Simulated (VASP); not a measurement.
Set up this calculation in VASP 6.6.1, as the native input.

| Property | Result |
| --- | --- |
| Task | single point |
| Functional | PBE |
| Potentials or basis | VASP PAW PBE potentials, release 64 (Pt, Ag) |
| Cutoff | 520 eV |
| k mesh | 10 × 10 × 1 |
| Occupations | gaussian, width 0.1 eV |
| Spin | no spin polarisation |
| Dipole correction | yes |
| Further INCAR settings | LREAL = Auto; ALGO = Normal; EDIFF = 1e-07; NBANDS = 122 |

The structure of AgPt20 lies in POSCAR:

```
AgPt20
1.0
    4.1620305140      2.4029494377      0.0000000000
    0.0000000000      4.8058988753      0.0000000000
    0.0000000000      0.0000000000     30.5931347378
Pt Ag
20 1
Direct
    0.0000000000      0.0000000000      0.2712848368
    0.3333333333      0.3333333333      0.2713876007
    0.6666666667      0.6666666667      0.2713876007
    0.3330381348      0.0000000000      0.3480004231
    0.6669618652      0.3330381348      0.3480004231
    0.0000000000      0.6669618652      0.3480004231
    0.6662611812      1.0000000000      0.4237467384
    0.0000000000      0.3337388188      0.4237467384
    0.3337388188      0.6662611812      0.4237467384
    0.0000000000      1.0000000000      0.4991584662
    0.3333333333      0.3333333333      0.4996548101
    0.6666666667      0.6666666667      0.4996548101
    0.3320592781      0.0000000000      0.5754611675
    0.6679407219      0.3320592781      0.5754611675
    0.0000000000      0.6679407219      0.5754611675
    0.6715189108      0.0000000000      0.6517825189
    1.0000000000      0.3284810892      0.6517825189
    0.3284810892      0.6715189108      0.6517825189
    0.3333333333      0.3333333333      0.7254875044
    0.6666666667      0.6666666667      0.7254875044
    1.0000000000      0.0000000000      0.7395243228
```

The input as run:

INCAR

```
SYSTEM = AgPt20
PREC     = Accurate       ! precision mode
ENCUT    = 520            ! plane-wave cutoff, eV
EDIFF    = 1E-7           ! SCF threshold, eV
ISMEAR   = 0              ! smearing method
SIGMA    = 0.1            ! smearing width, eV
LREAL    = Auto         
LASPH    = .True.         ! aspherical terms in the spheres
NELM     = 100            ! most SCF steps
ALGO     = Normal         ! electronic algorithm
ISIF     = 2              ! what is computed and relaxed
LWAVE    = .False.        ! write WAVECAR
LCHARG   = .True.         ! write CHGCAR
LDIPOL   = .True.       
IDIPOL   = 3            
DIPOL    = 0.5 0.5 0.500
GGA      = PE             ! functional
LELF     = .True.         ! ELF
LVHAR    = .True.       
LVACPOTAV= .True.       
NBANDS   = 122            ! bands
```

KPOINTS

```
regular mesh
0
Gamma
  10 10 1
  0 0 0
```

Potentials or basis: VASP PAW PBE potentials, release 64 (Pt, Ag).

The run is started by

```sh
$ cat potpaw_PBE.64/Pt/POTCAR potpaw_PBE.64/Ag/POTCAR > POTCAR
$ mpirun -np 1 vasp_std > vasp.out
```

It gave:

| Property | Result |
| --- | --- |
| Largest force | 0.020 eV/Å |

It took 72 min on 1 thread of Intel(R) Xeon(R) 6975P-C (Granite Rapids) (shared host), peak memory 1 GiB.
